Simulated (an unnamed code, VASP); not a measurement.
**Be2CdO3: VASP beside the unnamed code**

Contents of INCAR:

```
  PREC = Accurate
  ENCUT = 700
  EDIFF = 1E-7
  ISMEAR = 0
  SIGMA = 0.15
  LREAL = F
  LASPH = T
  NELM = 120
  ALGO = Normal
  ISIF = 3
  LWAVE = F
  LCHARG = F
  GGA = PE
  IBRION = 2
  NSW = 36
  EDIFFG = -0.08
  GGA_COMPAT = F
  NELMIN = 4
```

File KPOINTS:

```
Automatic mesh
0
Gamma
  5 5 2
```

File POSCAR:

```
Be2CdO3
1.0
    2.9783571200      0.0000000000      0.0000000000
   -1.4891785600      2.5793329300      0.0000000000
    0.0000000000      0.0000000000      7.6027770600
Be Cd O
2 1 3
Direct
    0.3333333300      0.6666666700      0.1647000000
    0.6666666700      0.3333333300      0.8353000000
    0.0000000000      0.0000000000      0.5000000000
    0.3333333300      0.6666666700      0.6650000200
    0.6666666700      0.3333333300      0.3349999800
    0.0000000000      0.0000000000      0.0000000000
```

Input for the unnamed code:

```yaml
crystal:
  lattice:
    - [2.97835712, 0.0, 0.0]
    - [-1.48917856, 2.57933293, 0.0]
    - [0.0, 0.0, 7.60277706]
  atoms:
    - { symbol: Be, position: [0.33333333, 0.66666667, 0.1647] }
    - { symbol: Be, position: [0.66666667, 0.33333333, 0.8353] }
    - { symbol: Cd, position: [0.0, 0.0, 0.5] }
    - { symbol: O, position: [0.33333333, 0.66666667, 0.66500002] }
    - { symbol: O, position: [0.66666667, 0.33333333, 0.33499998] }
    - { symbol: O, position: [0.0, 0.0, 0.0] }
basis:
  ecutwfc: 420
kpoints:
  mp_grid: { grid: [5, 5, 2] }
hamiltonian:
  xc: pbe
scf:
  occupations: { method: gaussian, width: 0.15 }
  lower_state_search: "off"
output:
  forces: true
  stress: true
  eigenvalues: true
relax:
  adjacent_minimum: "off"
  f_tol: 0.08
  max_steps: 16
  cell: { stress_tol: 0.8 }
```

Change from the starting cell: species swapped into the NaFe2O3 type (P-3m1, No. 164).

Alike in both runs: task relaxation of cell and atoms; functional PBE; k mesh 5 × 5 × 2; occupations gaussian, width 0.15 eV; no spin polarisation.

|  | VASP | unnamed code |
| --- | --- | --- |
| version | VASP 6.6.1 | unnamed code |
| potentials or method | VASP PAW PBE potentials, release 64 (Be, Cd_sv_GW, O) | scalar-relativistic, plane waves, PAW |
| plane-wave cutoff (eV) | 700 | 420 |
| valence electrons in the cell | 42 | 42 |

|  | VASP | unnamed code | unnamed code less VASP |
| --- | --- | --- | --- |
| gap on the k mesh at the Fermi level, each at its own relaxed structure (eV) | 1.60 | 1.61 | +0.011 |
| relaxed volume (Å³/atom) | 8.40 | 8.38 | -0.011 |
| relaxed length of the cell vector where the two differ most in proportion (Å) | 2.808 | 2.806 | -0.0016 |

The k mesh is coarse, so the values compare programs but aren't converged.

Cost of the runs:

|  | VASP | unnamed code |
| --- | --- | --- |
| wall time | not given | 11 s |
| run on | 1 core | 1 thread |
| processor | AMD EPYC 7R13 (Zen 3) | Intel Xeon Platinum 8259CL (Skylake/Cascade Lake) |
| launch command | `mpirun -np 1 vasp_std > vasp.out` | `dft run input.yaml --threads 1 --pin off --max-ram 2560MiB --backend cpu --events-out ev --progress --plain --runs-dir out` |

Each run was timed once on a host shared with other jobs, which can slow it. The unnamed code's time covers its whole relaxation, of 8 steps. The unnamed code was a development build. These times show the scale of the cost.
